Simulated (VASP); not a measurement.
# Sb in VASP: phonons with PBE+D3(BJ)

Aim: the phonons of Sb with PBE+D3(BJ).

All numbers are computed with VASP 6.6.1; they aren't measurements. Logs are shortened: lines on timing, memory, paths and dates and some standing lists are left out, and cuts for length are marked.

### 1 The cell of the first run

The typed cell holds 2 atoms: a = 4.208 Å, b = 4.208 Å, c = 4.208 Å, α = 60.00°, β = 60.00°, γ = 60.00°.

This isn't the form of Sb at room conditions, which is rhombohedral.

### 2 Phonons, PBE+D3(BJ)

INCAR reads:

```
SYSTEM = Sb
ALGO = Normal ; EDIFF = 1E-8
ENCUT = 520 ; GGA = PE
IBRION = 6 ; ISIF = 2
ISMEAR = -1 ; IVDW = 12
LASPH = .TRUE. ; LCHARG = .FALSE.
LREAL = .FALSE. ; LWAVE = .FALSE.
NBANDS = 12 ; NELM = 80
NFREE = 2 ; NSW = 1
POTIM = 0.015 ; PREC = Accurate
SIGMA = 0.1
```

KPOINTS reads:

```
k-points
0
G
  12 12 12
  0 0 0
```

POSCAR reads:

```
Sb
1.0
    2.1039995889      1.2147447291      3.4359516067
   -2.1039995889      1.2147447291      3.4359516067
    0.0000000000     -2.4294894581      3.4359516067
Sb
2
Direct
    0.2499831540      0.2499831540      0.2499831540
    0.7500168460      0.7500168460      0.7500168460
```

Potentials or basis: VASP PAW PBE potentials, release 64 (Sb).

Run with:

```bash
> cat potpaw_PBE.64/Sb/POTCAR > POTCAR
> mpirun -np 1 vasp_std > vasp.out
```

OUTCAR:

```text
SYSTEM = Sb
   EDIFF = 1E-8
   ENCUT = 520
   GGA = PE
   IBRION = 6
   ISIF = 2
   ISMEAR = -1
   IVDW = 12
   LASPH = .TRUE.
   LREAL = .FALSE.
   NELM = 80
   NFREE = 2
   NSW = 1
   POTIM = 0.015
   PREC = Accurate
 IVDW          = 12

 ion  position               nearest neighbor table
   1  0.250  0.250  0.250-   2 2.98   2 2.98   2 2.98   2 2.98   2 2.98   2 2.98
   2  0.750  0.750  0.750-   1 2.98   1 2.98   1 2.98   1 2.98   1 2.98   1 2.98

  LATTYP: Found a trigonal (rhomboedric) cell.
 ALAT       =     4.2081091324
 COS(alpha) =     0.5000261289

  Lattice vectors:

 A1 = (   2.1039995889,   1.2147447291,   3.4359516067)
 A2 = (  -2.1039995889,   1.2147447291,   3.4359516067)
 A3 = (   0.0000000000,  -2.4294894581,   3.4359516067)

Analysis of symmetry for initial positions (statically):
=====================================================================
 Subroutine PRICEL returns:
 Original cell was already a primitive cell.

 Routine SETGRP: Setting up the symmetry group for a
 trigonal (rhombohedral) supercell.

 Subroutine GETGRP returns: Found 12 space group operations
 (whereof 12 operations were pure point group operations)
 out of a pool of 12 trial point group operations.

The static configuration has the point symmetry D_3d.

Analysis of symmetry for dynamics (positions and initial velocities):
=====================================================================
 Subroutine PRICEL returns:
 Original cell was already a primitive cell.

 Routine SETGRP: Setting up the symmetry group for a
 trigonal (rhombohedral) supercell.

 Subroutine GETGRP returns: Found 12 space group operations
 (whereof 12 operations were pure point group operations)
 out of a pool of 12 trial point group operations.

The dynamic configuration has the point symmetry D_3d.

 Subroutine INISYM returns: Found 12 space group operations
 (whereof 12 operations are pure point group operations),
 and found     1 'primitive' translations

----------------------------------------------------------------------------------------

                                     Primitive cell

  volume of cell :      52.6901

  direct lattice vectors                    reciprocal lattice vectors
     2.103999589  1.214744729  3.435951607     0.237642632  0.137203038  0.097013396
    -2.103999589  1.214744729  3.435951607    -0.237642632  0.137203038  0.097013396
     0.000000000 -2.429489458  3.435951607     0.000000000 -0.274406075  0.097013396

  length of vectors
     4.208109132  4.208109132  4.208109132     0.291050327  0.291050327  0.291050327

  position of ions in fractional coordinates (direct lattice)
     0.249983154  0.249983154  0.249983154
     0.750016846  0.750016846  0.750016846

  ion indices of the primitive-cell ions
   primitive index   ion index
                 1           1
                 2           2

----------------------------------------------------------------------------------------

 KPOINTS: k-points

Automatic generation of k-mesh.
 Grid dimensions read from file:
 generate k-points for:   12   12   12

 Generating k-lattice:

  Cartesian coordinates                     Fractional coordinates (reciprocal lattice)
     0.019803553  0.011433586  0.008084450     0.083333333  0.000000000 -0.000000000
    -0.019803553  0.011433586  0.008084450     0.000000000  0.083333333 -0.000000000
     0.000000000 -0.022867173  0.008084450    -0.000000000 -0.000000000  0.083333333

  Length of vectors
     0.024254194  0.024254194  0.024254194

  Shift w.r.t. Gamma in fractional coordinates (k-lattice)
     0.000000000  0.000000000  0.000000000

 Subroutine IBZKPT returns following result:
 ===========================================

 Found    189 irreducible k-points:

 Following reciprocal coordinates:
            Coordinates               Weight
  0.000000  0.000000  0.000000      1.000000
  0.083333 -0.000000  0.000000      6.000000
  0.166667 -0.000000  0.000000      6.000000
  0.250000  0.000000  0.000000      6.000000
  0.333333 -0.000000  0.000000      6.000000
  0.416667  0.000000  0.000000      6.000000
[... 16 lines left out ...]
  0.500000  0.166667  0.000000     12.000000
 -0.416667  0.166667 -0.000000     12.000000
 [... further k-points ...]
   k-points           NKPTS =    189   k-points in BZ     NKDIM =    189   number of bands    NBANDS=     12
   number of dos      NEDOS =    301   number of ions     NIONS =      2
   total plane-waves  NPLWV =  32768
   dimension x,y,z NGX =    32 NGY =   32 NGZ =   32
   dimension x,y,z NGXF=    64 NGYF=   64 NGZF=   64
   ions per type =               2
   NGX,Y,Z   is equivalent  to a cutoff of  12.64, 12.64, 12.64 a.u.
   NGXF,Y,Z  is equivalent  to a cutoff of  25.28, 25.28, 25.28 a.u.
 SYSTEM =  Sb
   PREC   = accura    normal or accurate (medium, high low for compatibility)
   ISTART =      0    job   : 0-new  1-cont  2-samecut
   ICHARG =      2    charge: 1-file 2-atom 10-const
   ISPIN  =      1    spin polarized calculation?
   LNONCOLLINEAR =      F non collinear calculations
   LSORBIT =      F    spin-orbit coupling
   LASPH  =      T    aspherical Exc in radial PAW
   ENCUT  =  520.0 eV  38.22 Ry    6.18 a.u.   7.82  7.82  7.82*2*pi/ulx,y,z
   NELM   =     80;   NELMIN=  2; NELMDL= -5     # of ELM steps
   EDIFF  = 0.1E-07   stopping-criterion for ELM
   LREAL  =      F    real-space projection
   EDIFFG = 0.1E-06   stopping-criterion for IOM
   NSW    =     61    number of steps for IOM
   IBRION =      6    ionic relax: 0-MD 1-quasi-New 2-CG
   NFREE  =      2    steps in history (QN), initial steepest desc. (CG)
   ISIF   =      2    stress and relaxation
   ISYM   =      2    0-nonsym 1-usesym 2-fastsym
   POTIM  = 0.0150    time-step for ionic-motion
   TEBEG  =    0.0;   TEEND  =   0.0 temperature during run
   PSTRESS=    0.0 pullay stress
   NELECT =      10.0000    total number of electrons
   NUPDOWN=      -1.0000    fix difference up-down
   EMIN   =  10.00;   EMAX   =-10.00  energy-range for DOS
   EFERMI =   0.00;   METHOD = LEGACY
   ISMEAR =    -1;   SIGMA  =   0.10  broadening in eV -4-tet -1-fermi 0-gaus
   EFERMI_NEDOS =   21; number of points for ismear=-14 and -15
   IALGO  =     38    algorithm
   IMIX   =      4    mixing-type and parameters
     AMIX     =   0.40;   BMIX     =  1.00
     AMIX_MAG =   1.60;   BMIX_MAG =  1.00
  volume/ion in A,a.u.               =      26.35       177.79
  Fermi-wavevector in a.u.,A,eV,Ry     =   0.940803  1.777859 12.042646  0.885110
  Thomas-Fermi vector in A             =   2.068251
   LORBIT       =      0    0 simple, 1 ext, 2 COOP (PROOUT), +10 PAW based schemes
   GGA     = PE    functional components
   LHFCALC =     F    Hartree Fock is set to
   AEXX    =    0.0000 exact exchange contribution
   IVDW    =    12    specifies the selected vdW correction
   LEPSILON=     F    determine dielectric tensor
   LRPA    =     F    only Hartree local field effects (RPA)
 finite differences with symmetry
 non-spin polarized calculation
  energy-cutoff  :      520.00
  volume of cell :       52.69
 maximum number of plane-waves:      1435
   NGX = 15   NGY = 15   NGZ = 15

--------------------------------------- Ionic step        1  -------------------------------------------

 number of electron      10.0000001 magnetization

 Free energy of the ion-electron system (eV)
  ---------------------------------------------------
  ext. energy  EPLUGINS =         0.00000000
  ---------------------------------------------------
  free energy    TOTEN  =        -7.99786587 eV

  energy without entropy =       -7.96639599  energy(sigma->0) =       -7.98213093

------------------------ aborting loop because EDIFF is reached ----------------------------------------

 Edisp (eV)   -1.08699

 E8    (eV) :    -0.5066
[... 151 lines left out ...]
--------------------------------------- Ionic step        5  -------------------------------------------

 number of electron      10.0000001 magnetization

 Free energy of the ion-electron system (eV)
  ---------------------------------------------------
  ext. energy  EPLUGINS =         0.00000000
  ---------------------------------------------------
  free energy    TOTEN  =        -7.99782797 eV

  energy without entropy =       -7.96639242  energy(sigma->0) =       -7.98211020

 E-fermi :   8.8193     XC(G=0): -10.1637

 val. band max:        8.8116692051   @ k =   0.2500   0.1667   0.0833
 cond. band min:       8.8580204967   @ k =  -0.1667   0.5000   0.1667
 fundamental gap:      0.0463512916
 Fermi energy:         8.8193058481

 k-point     1 :       0.0000    0.0000    0.0000
  band No.  band energies     occupation
      1      -4.6190      2.00000
      2       5.0734      2.00000
      3       6.9218      2.00000
      4       6.9218      2.00000
      5       6.9222      2.00000
      6      12.3744      0.00000
      7      12.3776      0.00000
      8      12.3776      0.00000
      9      13.4410      0.00000
     10      13.4410      0.00000
     11      13.4438      0.00000
     12      15.3901      0.00000
[... 331 lines left out ...]
 k-point    24 :      -0.4167    0.1667   -0.0000
  band No.  band energies     occupation
      1      -1.6481      2.00000
      2      -1.0651      2.00000
      3       4.9856      2.00000
      4       6.6375      2.00000
      5       7.3339      2.00000
      6       9.8287      0.00008
      7      10.7744      0.00000
      8      12.5148      0.00000
      9      15.7884      0.00000
     10      16.2499      0.00000
     11      16.7740      0.00000
     12      20.1806      0.00000

 [... further k-points ...]

------------------------ aborting loop because EDIFF is reached ----------------------------------------

 Edisp (eV)   -1.08700

 E8    (eV) :    -0.5066
[... 25 lines left out ...]
  FREE ENERGIE OF THE ION-ELECTRON SYSTEM (eV)
  ---------------------------------------------------
  free  energy   TOTEN  =        -9.0848234518 eV

  energy  without entropy=       -9.0533878971  energy(sigma->0) =       -9.06910567

 INTERNAL STRAIN TENSORS FROM DISPLACED ATOMS
 ============================================

 INTERNAL STRAIN TENSOR FOR ION    1 for displacements in x,y,z  (eV/Angst):
          X           Y           Z          XY          YZ          ZX
  --------------------------------------------------------------------------------
  x     0.00000    -0.00000    -0.00000     0.00360     0.00000    -0.00584
  y     0.00360    -0.00360    -0.00000     0.00000    -0.00584     0.00000
  z    -0.00868    -0.00868    -0.01028     0.00000    -0.00000     0.00000

 INTERNAL STRAIN TENSOR FOR ION    2 for displacements in x,y,z  (eV/Angst):
          X           Y           Z          XY          YZ          ZX
  --------------------------------------------------------------------------------
  x     0.00000     0.00000     0.00000    -0.00360     0.00000     0.00584
  y    -0.00360     0.00360     0.00000     0.00000     0.00584    -0.00000
  z     0.00868     0.00868     0.01028     0.00000     0.00000     0.00000

 Eigenvectors and eigenvalues of the dynamical matrix
 ----------------------------------------------------

   1 f  =    1.122225 THz     7.051147 2PiTHz   37.433394 cm-1     4.641147 meV
             X         Y         Z           dx          dy          dz
      0.000000  0.000000  2.576790    -0.000000    0.707107    0.000000
      0.000000  0.000000  7.731065     0.000000   -0.707107   -0.000000
[... 21 lines left out ...]
   6 f  =    0.000000 THz     0.000000 2PiTHz    0.000000 cm-1     0.000000 meV
             X         Y         Z           dx          dy          dz
      0.000000  0.000000  2.576790     0.696978   -0.116265    0.026528
      0.000000  0.000000  7.731065     0.696978   -0.116265    0.026528

 ELASTIC MODULI CONTR FROM IONIC RELAXATION (kBar)
 Direction    XX          YY          ZZ          XY          YZ          ZX
 --------------------------------------------------------------------------------
 XX          -0.0086     -0.0061     -0.0087      0.0000      0.0020     -0.0000
 YY          -0.0061     -0.0086     -0.0087     -0.0000     -0.0020      0.0000
 ZZ          -0.0087     -0.0087     -0.0103      0.0000     -0.0000     -0.0000
 XY           0.0000     -0.0000      0.0000     -0.0013     -0.0000      0.0020
 YZ           0.0020     -0.0020     -0.0000     -0.0000     -0.0033      0.0000
 ZX          -0.0000      0.0000     -0.0000      0.0020      0.0000     -0.0033
 --------------------------------------------------------------------------------
```

Run time: 3 min. Hardware: 1 thread of Intel Xeon 6975P-C (Granite Rapids), shared host; peak memory 0.8 GiB.

Results:

| Item | Value |
| --- | --- |
| Highest phonon frequency at Γ | 37 cm⁻¹ |
| Dispersion energy per atom | -0.543 eV |

Phonon frequencies in cm⁻¹ (negative: imaginary):
| q point | frequencies |
| --- | --- |
| (0.000, 0.000, 0.000) | 0 0 0 37 37 37 |

Caveat: the cell stands under pressure or tension, which shifts response properties; spin-orbit coupling is left out, which moves the levels of the heavy elements.
